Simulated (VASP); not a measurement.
Set up this calculation in VASP 6.6.1, as the native input.

* Task: single point
* Functional: PBE
* Potentials or basis: VASP PAW PBE potentials, release 64 (C)
* Cutoff: 600 eV
* k mesh: 10 × 10 × 8
* Occupations: gaussian, width 0.1 eV
* Spin: no spin polarisation
* Dipole correction: no
* Further INCAR settings: ALGO = Normal; EDIFF = 1e-06; NBANDS = 8

The structure of C lies in POSCAR:

```
C
1.0
    1.7001572856      0.0000000000      0.0000000000
    0.0000000000      1.7001572856      0.0000000000
    0.0000000000      0.0000000000      1.9754834716
C
1
Direct
    0.0000000000      0.0000000000      0.0000000000
```

The cell was generated, and may not be a known phase.

These files were run (other wordings do the same):

INCAR

```
  PREC = Accurate
  ENCUT = 600
  EDIFF = 1E-6
  ISMEAR = 0
  SIGMA = 0.1
  LREAL = False
  LASPH = True
  NELM = 120
  ALGO = Normal
  ISIF = 2
  LWAVE = False
  LCHARG = False
  GGA = PE
  NBANDS = 8
  GGA_COMPAT = False
```

KPOINTS

```
Automatic mesh
0
Gamma
  10 10 8
```

Potentials or basis: VASP PAW PBE potentials, release 64 (C).

Launch:

```bash
$ cat potpaw_PBE.64/C/POTCAR > POTCAR
$ mpirun -np 1 vasp_std > vasp.out
```

It gave:

| Item | Value |
| --- | --- |
| Pressure | -0.1 GPa |
| Band gap on the k mesh | zero (bands 2 and 3 overlap by 8.98 eV) |

Caveat: the k points lie up to 0.40 Å⁻¹ apart, too coarse for converged energies and pressures of a metal.

Wall time 3.8 s on 1 thread of Intel(R) Xeon(R) Processor (Emerald Rapids) (shared host), peak memory 0.1 GiB.
